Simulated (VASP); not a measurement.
Wanted: the native input for a VASP 6.6.1 run.

| Property | Result |
| --- | --- |
| Task | single point |
| Functional | PBE |
| Potentials or basis | VASP PAW PBE potentials, release 64 (Cu, I, Br) |
| Cutoff | 600 eV |
| k mesh | 3 × 3 × 3 |
| Occupations | gaussian, width 0.01 eV |
| Spin | no spin polarisation |
| Dipole correction | no |
| Further INCAR settings | ALGO = Normal; EDIFF = 1e-06; NBANDS = 26 |

The structure of Cu2IBr lies in POSCAR:

```
Cu2IBr
1.0
    1.9685310000      1.1365320000      6.3876250000
   -1.9685310000      1.1365320000      6.3876250000
    0.0000000000     -2.2730640000      6.3876250000
Cu I Br
2 1 1
Direct
    0.7509690000      0.7509690000      0.7509690000
    0.2490310000      0.2490310000      0.2490310000
    0.0000000000      0.0000000000      0.0000000000
    0.5000000000      0.5000000000      0.5000000000
```

The input as run:

INCAR

```
SYSTEM = Cu2IBr
  ALGO = Normal
  EDIFF = 1E-6
  ENCUT = 600
  GGA = PE
  GGA_COMPAT = .FALSE.
  ISIF = 2
  ISMEAR = 0
  LASPH = .TRUE.
  LCHARG = .FALSE.
  LREAL = .FALSE.
  LWAVE = .FALSE.
  NBANDS = 26
  NELM = 120
  PREC = Accurate
  SIGMA = 0.01
```

KPOINTS

```
k-points
0
G
  3 3 3
  0 0 0
```

Potentials or basis: VASP PAW PBE potentials, release 64 (Cu, I, Br).

Command:

```sh
$ cat potpaw_PBE.64/Cu/POTCAR potpaw_PBE.64/I/POTCAR potpaw_PBE.64/Br/POTCAR > POTCAR
$ mpirun -np 1 vasp_std > vasp.out
```

Results of the run:

| Property | Result |
| --- | --- |
| Pressure | 1.8 GPa |
| Largest force | 0.054 eV/Å |
| Band gap on the k mesh | 0.36 eV |

Caveat: the k points lie up to 0.62 Å⁻¹ apart; semilocal functionals underestimate gaps, and a narrow one can read as zero; spin-orbit coupling is left out, which moves the levels of the heavy elements.

It took 43 s on 1 thread of Intel Xeon 8481C, with other jobs on the host, peak memory 0.38 GiB.
